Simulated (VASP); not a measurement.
Set up this calculation in VASP 6.6.1, as the native input.

```yaml
Task: single point
Functional: LDA
Potentials_or_basis: VASP PAW LDA potentials, release 64 (Na_pv, W_sv, O)
Cutoff: 600 eV
k_mesh: 5 × 5 × 5
Occupations: gaussian, width 0.05 eV
Spin: collinear spin
Starting_moments: "[0.0, 1.0, 0.0, 0.0, 0.0] μB"
Hubbard_terms: W d U = 1.0 eV
Dipole_correction: no
Further_INCAR_settings: ALGO = Normal; EDIFF = 1e-06; NBANDS = 32
```

The structure of NaWO3 lies in POSCAR:

```
NaWO3
1.0
    3.8499971900      0.0000000000      0.0000000000
    0.0000000000      3.8499971900      0.0000000000
    0.0000000000      0.0000000000      3.8499971900
Na W O
1 1 3
Direct
    0.0000000000      0.0000000000      0.0000000000
    0.5000000000      0.5000000000      0.5000000000
    0.0000000000      0.5000000000      0.5000000000
    0.5000000000      0.5000000000      0.0000000000
    0.5000000000      0.0000000000      0.5000000000
```

The input as run:

INCAR

```
SYSTEM = NaWO3
ALGO = Normal
EDIFF = 1E-6
ENCUT = 600
GGA = CA
GGA_COMPAT = .FALSE.
ISIF = 2
ISMEAR = 0
ISPIN = 2
LASPH = .TRUE.
LCHARG = .FALSE.
LDAU = .TRUE.
LDAUJ = 0 0 0
LDAUL = -1 2 -1
LDAUPRINT = 1
LDAUTYPE = 2
LDAUU = 0 1 0
LMAXMIX = 4
LORBIT = 11
LREAL = .FALSE.
LWAVE = .FALSE.
MAGMOM = 0 1 0 0 0
NBANDS = 32
NELM = 200
PREC = Accurate
SIGMA = 0.05
```

KPOINTS

```
k-points
0
G
  5 5 5
  0 0 0
```

Potentials or basis: VASP PAW LDA potentials, release 64 (Na_pv, W_sv, O).

Launch:

```console
$ cat potpaw_LDA.64/Na_pv/POTCAR potpaw_LDA.64/W_sv/POTCAR potpaw_LDA.64/O/POTCAR > POTCAR
$ mpirun -np 1 vasp_std > vasp.out
```

Results of the run:

The pressure is 2.5 GPa, the net moment is 0.19 μB per cell and the site moments are Na -0.00; W +0.14; O +0.01 μB. The valence electrons inside the program's atomic spheres are Na 6.01; W 12.09; O 5.07.

Wall time 34 s on 1 thread of Intel(R) Xeon(R) Processor (Emerald Rapids), with other jobs on the host, peak memory 0.18 GiB.
